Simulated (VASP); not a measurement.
Runs of VASP 6.6.1 on Cd. The structure is that of space group P6_3/mmc (No. 194), or close to it. The cells are those of the table. 

```tsv
task	potentials or basis	cell	k mesh	cutoff (eV)	gap on the mesh (eV)	pressure (GPa)
single point	VASP PAW PBE potentials, release 64 (Cd)	a = 3.121, b = 3.121, c = 5.408 Å, angles 90.0, 90.0, 120.0°, 2 atoms	24 × 24 × 10	520	none	(a)
relaxation of cell and atoms	VASP PAW PBE potentials, release 64 (Cd)	relaxed from a = 2.979, b = 2.979, c = 5.618 Å, angles 90.0, 90.0, 120.0°, 2 atoms	18 × 18 × 8	600	none	0.0
single point	VASP PAW PBE potentials, release 64 (Cd_sv_GW)	a = 2.944, b = 2.944, c = 5.947 Å, angles 90.0, 90.0, 120.0°, 2 atoms	24 × 24 × 10	630	none	-2.2
single point	VASP PAW PBE potentials, release 64 (Cd)	a = 2.944, b = 2.944, c = 5.610 Å, angles 90.0, 90.0, 120.0°, 2 atoms	18 × 18 × 8	500	none	0.4
```

Alike in all rows: level PBEsol; no spin polarisation; smearing gaussian 0.1 eV.

Question: Fill in the values left out.

Answer: (a) -4.0.

Caveats: the PAW data sets were made with another functional, which shifts forces and pressure a little; the cell stands under tension (at least some runs).

A k mesh can miss the band edges, and the runs leave out spin-orbit coupling on Cd.

A gap of «none» marks levels without a gap at the run's occupations.

The runs don't all hold the same shells in valence.

Wall-clock times with 2 atoms in the input: PBEsol single point (3 runs), 1.7 to 2.8 min each; PBEsol cell relaxation, 3.6 min. They ran on one MPI rank of various AMD EPYC and Intel Xeon processors. Launch command: `mpirun -np 1 vasp_std > vasp.out`. The times give a sense of scale, and aren't a controlled comparison. The hosts were shared with other jobs, which can slow a run.
